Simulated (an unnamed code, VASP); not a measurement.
MnO: VASP beside the unnamed code

Contents of INCAR:

```
PREC = Accurate ; ENCUT = 700
EDIFF = 1E-6 ; ISMEAR = 0
SIGMA = 0.05 ; LREAL = F
LASPH = T ; NELM = 200
ALGO = Normal ; ISIF = 2
LWAVE = F ; LCHARG = F
ISPIN = 2 ; MAGMOM = 4.76 0.17
LORBIT = 11 ; LMAXMIX = 4
LDAU = T ; LDAUTYPE = 2
LDAUL = 2 -1 ; LDAUU = 3.9 0
LDAUJ = 0 0 ; LDAUPRINT = 1
GGA = RP ; IVDW = 13
NBANDS = 22 ; GGA_COMPAT = F
```

File KPOINTS:

```
regular mesh
0
Gamma
  10 10 10
```

File POSCAR:

```
MnO
1.0
    0.0000000000      2.2593465906      2.2593465906
    2.2593465906      0.0000000000      2.2593465906
    2.2593465906      2.2593465906      0.0000000000
Mn O
1 1
Direct
    0.0000000000      0.0000000000      0.0000000000
    0.5000000000      0.5000000000      0.5000000000
```

Input for the unnamed code:

```yaml
crystal:
  lattice:
    - [0.0, 2.2593465906, 2.2593465906]
    - [2.2593465906, 0.0, 2.2593465906]
    - [2.2593465906, 2.2593465906, 0.0]
  atoms:
    - { symbol: Mn, position: [0.0, 0.0, 0.0], spin: 4.71 }
    - { symbol: O, position: [0.5, 0.5, 0.5] }
basis:
  ecutwfc: 420
  ecutrho_ratio: 4
kpoints:
  mp_grid: { grid: [10, 10, 10] }
hamiltonian:
  xc: rpbe
  dispersion: d4
  hubbard:
    sites:
      - { species: Mn, l: d, u_eff: 3.9, starting_ns: start.occupation_matrices }
    ns_hold: { iters: 6 }
scf:
  occupations: { method: gaussian, width: 0.05 }
  lower_state_search: "off"
output:
  forces: true
  stress: true
  eigenvalues: true
  populations: true
  hubbard: { sites: [{ species: Mn, l: d }] }
magnetization:
  spin_polarized: true
```

Alike in both runs: task single point; functional RPBE; dispersion D4; k mesh 10 × 10 × 10; occupations gaussian, width 0.05 eV; collinear spin; Hubbard terms Mn d U = 3.9 eV.

```csv
,VASP,unnamed code
version,VASP 6.6.1,unnamed code
potentials or method,"VASP PAW PBE potentials, release 64 (Mn_sv, O)","scalar-relativistic, plane waves, PAW"
plane-wave cutoff (eV),700,420
valence electrons in the cell,21,21
```

VASP gave:

```
gap on the k mesh at the Fermi level (eV)                     : 0.14
least direct gap on the mesh (eV)                             : 2.40
pressure (GPa)                                                : -2.7
net moment per atom (μB)                                      : 2.50
size of the moment on the site where the two differ most (μB) : 4.52
```

What did the unnamed code give for the same quantities?

gap on the k mesh at the Fermi level (eV): 0.07; least direct gap on the mesh (eV): 2.25; pressure (GPa): -0.1; net moment per atom (μB): 2.50; size of the moment on the site where the two differ most (μB): 4.33.

VASP's potentials were made for PBE, not for RPBE. Site moments also hang on the region over which each program counts them. The programs project onto different local orbitals, so the same U acts differently, and such runs can settle in different states. The unnamed code's warnings: stability check not made.

Time and hardware:

|  | VASP | unnamed code |
| --- | --- | --- |
| wall time | not given | 0.96 s |
| run on | 1 core | 4 threads |
| processor | AMD EPYC 7R13 (Zen 3) | Intel Xeon 6975P-C (Granite Rapids) |
| launch command | `mpirun -np 1 vasp_std > vasp.out` | `dft run input.yaml --threads 4 --pin off --max-ram 8192MiB --backend cpu --events-out ev --progress --plain --runs-dir out` |

Each run was timed once on a shared host, so it is rough. A time includes anything else that the run computed. The unnamed code was a development build. These times show the scale of the cost.
